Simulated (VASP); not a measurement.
A run of VASP 6.6.1:

INCAR

```
SYSTEM = Mg5ZnO6
ALGO = Normal
EDIFF = 1E-6
ENCUT = 520
GGA = PS
GGA_COMPAT = .False.
ISIF = 2
ISMEAR = -1
LASPH = .True.
LCHARG = .False.
LREAL = .False.
LWAVE = .False.
NBANDS = 41
NELM = 120
PREC = Accurate
SIGMA = 0.05
```

Contents of KPOINTS:

```
k-points
0
Gamma
  6 6 1
  0 0 0
```

File POSCAR:

```
Mg5ZnO6
1.0
    3.2299240000      0.0000000000      0.0000000000
   -1.6149620000      2.7971960000      0.0000000000
    0.0000000000      0.0000000000     16.1522120000
Zn Mg O
1 5 6
Direct
    0.6666670000      0.3333330000      0.1609470000
    0.6666670000      0.3333330000      0.4916070000
    0.6666670000      0.3333330000      0.8270400000
    0.3333330000      0.6666670000      0.3238910000
    0.3333330000      0.6666670000      0.6593230000
    0.3333330000      0.6666670000      0.9947560000
    0.3333330000      0.6666670000      0.1218570000
    0.3333330000      0.6666670000      0.4509920000
    0.3333330000      0.6666670000      0.7864250000
    0.6666670000      0.3333330000      0.2832750000
    0.6666670000      0.3333330000      0.6187080000
    0.6666670000      0.3333330000      0.9541410000
```

Potentials or basis: VASP PAW PBE potentials, release 64 (Zn, Mg, O).

Command:

```sh
$ cat potpaw_PBE.64/Zn/POTCAR potpaw_PBE.64/Mg/POTCAR potpaw_PBE.64/O/POTCAR > POTCAR
$ mpirun -np 1 vasp_std > vasp.out
```

Hardware: 1 thread of Intel(R) Xeon(R) Processor (Emerald Rapids), with other jobs on the host.

Q: How long does it take, and how much memory?

A: Wall time 54 s on 1 thread of Intel(R) Xeon(R) Processor (Emerald Rapids) (shared host), peak memory 0.26 GiB. Counts: scf iterations 15, k points 7.
